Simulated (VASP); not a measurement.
Wanted: the native input for a VASP 6.6.1 run.

```
Task                   : single point
Functional             : PBEsol
Dispersion             : D3(BJ)
Potentials or basis    : VASP PAW PBE potentials, release 64 (Ca_sv, P)
Cutoff                 : 500 eV
k mesh                 : 2 × 2 × 2, shifted
Occupations            : gaussian, width 0.01 eV
Spin                   : no spin polarisation
Dipole correction      : no
Further INCAR settings : ALGO = Normal; EDIFF = 1e-06; NBANDS = 28
```

The structure of Ca3P2 lies in POSCAR:

```
Ca3P2
1.0
    5.3100000000      0.0000000000      0.0000000000
    0.0000000000      5.3100000000      0.0000000000
    0.0000000000      0.0000000000      5.3100000000
Ca P
3 2
Direct
    0.0000000000      0.5000000000      0.5000000000
    0.5000000000      0.0000000000      0.5000000000
    0.5000000000      0.5000000000      0.0000000000
    0.0000000000      0.0000000000      0.0000000000
    0.5000000000      0.5000000000      0.5000000000
```

The input as run:

INCAR

```
SYSTEM = Ca3P2
PREC = Accurate
ENCUT = 500
EDIFF = 1E-6
ISMEAR = 0
SIGMA = 0.01
LREAL = .False.
LASPH = .True.
NELM = 120
ALGO = Normal
ISIF = 2
LWAVE = .False.
LCHARG = .False.
GGA = PS
IVDW = 12
NBANDS = 28
GGA_COMPAT = .False.
```

KPOINTS

```
Automatic mesh
0
Gamma
  2 2 2
  0.5 0.5 0.5
```

Potentials or basis: VASP PAW PBE potentials, release 64 (Ca_sv, P).

Launch:

```console
$ cat potpaw_PBE.64/Ca_sv/POTCAR potpaw_PBE.64/P/POTCAR > POTCAR
$ mpirun -np 1 vasp_std > vasp.out
```

It gave:

```json
{"Pressure": "-3.4 GPa", "Dispersion energy per atom": "-0.273 eV"}
```

Caveat: the k points lie up to 0.59 Å⁻¹ apart; three body term missing; the PAW data sets were made with another functional, which shifts forces and pressure a little.

Run time: 11 s on 1 thread of Intel(R) Xeon(R) Processor (Emerald Rapids), with other jobs on the host, peak memory 0.23 GiB.
